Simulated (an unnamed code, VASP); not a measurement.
**BPd4 in VASP and in the unnamed code**

```
B Pd
1.0
     5.01624    0.00000    0.00000
    -2.50812    4.34419    0.00000
     0.00000    0.00000    3.40233
B Pd
1 4
Direct
  0.00000 0.00000 0.00000
  0.00000 0.00000 0.50000
  0.50000 0.00000 0.00000
  0.00000 0.50000 0.00000
  0.50000 0.50000 0.00000
```

Alike in both runs: task relaxation of cell and atoms; functional PBE; k mesh 6 × 6 × 6; occupations gaussian, width 0.1 eV; no spin polarisation.

|  | VASP | unnamed code |
| --- | --- | --- |
| version | VASP 6.6.1 | unnamed code |
| potentials or method | VASP PAW PBE potentials, release 64 (B, Pd) | scalar-relativistic, plane waves, PAW |
| plane-wave cutoff (eV) | 600 | 420 |
| valence electrons in the cell | 43 | 75 |

|  | VASP | unnamed code | unnamed code less VASP |
| --- | --- | --- | --- |
| gap on the k mesh at the Fermi level, each at its own relaxed structure (eV) | none | none | - |
| relaxed volume (Å³/atom) | 17.27 | 17.30 | +0.029 |
| relaxed length of the cell vector where the two differ most in proportion (Å) | 5.029 | 5.035 | +0.0067 |

A gap of «none» marks a metal or a gap that the smearing closes. VASP's potentials hold 43 valence electrons a cell and the unnamed code's 75, so a difference there can come from the potentials and not from the codes.

Noted on VASP's run: the volume moved by over 15 %.

Run times:

- unnamed code: 41 s of wall time on 1 thread of an Arm Neoverse V2, started by `dft run input.yaml --threads 1 --pin off --max-ram 2560MiB --backend cpu --events-out ev --progress --plain --runs-dir out`.

Each time is that of a single run on a host shared with other jobs, which can slow it. The unnamed code's time covers its whole relaxation, of 9 steps. The unnamed code was a development build. These times show the scale of the cost.
